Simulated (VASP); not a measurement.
Runs of VASP 6.6.1 on SnCl3. The structure is that of space group Pm-3m (No. 221), or close to it. The cells are those of the table. 

```csv
task,cell,k mesh,cutoff (eV),gap on the mesh (eV),pressure (GPa)
single point,"a = 4.658 Å, 4 atoms",4 × 4 × 4,520,none,(a)
relaxation of cell and atoms,"relaxed from a = 4.658 Å, 4 atoms",10 × 10 × 10,600,none,0.0
relaxation of cell and atoms,"relaxed from a = 4.549 Å, 4 atoms",10 × 10 × 10,600,none,0.0
single point,"a = 4.549 Å, 4 atoms",10 × 10 × 10,520,none,-0.1
```

Alike in all rows: level PBE; potentials or basis VASP PAW PBE potentials, release 64 (Sn_d, Cl); no spin polarisation; smearing gaussian 0.1 eV.

Estimate the missing entries.

(a) -2.3.

Caveats: spin-orbit coupling is left out, which moves the levels of the heavy elements; an odd number of electrons without spin polarisation forces a metal; a magnetic or distorted state may lie lower; the relaxation stopped at its first step, so nothing moved (at least some runs).

A k mesh can miss the band edges, and the runs leave out spin-orbit coupling on Sn.

A gap of «none» marks levels without a gap at the run's occupations.

Wall time of the runs with 4 atoms in the input: PBE single point (2 runs), 46 s to 2.3 min each; PBE cell relaxation (2 runs), 73 s to 4.4 min each. They ran on one MPI rank of AMD EPYC 7R43 (Zen 3). Launch command: `mpirun -np 1 vasp_std > vasp.out`. Each time covers all that its run computed. The hosts were shared with other jobs.
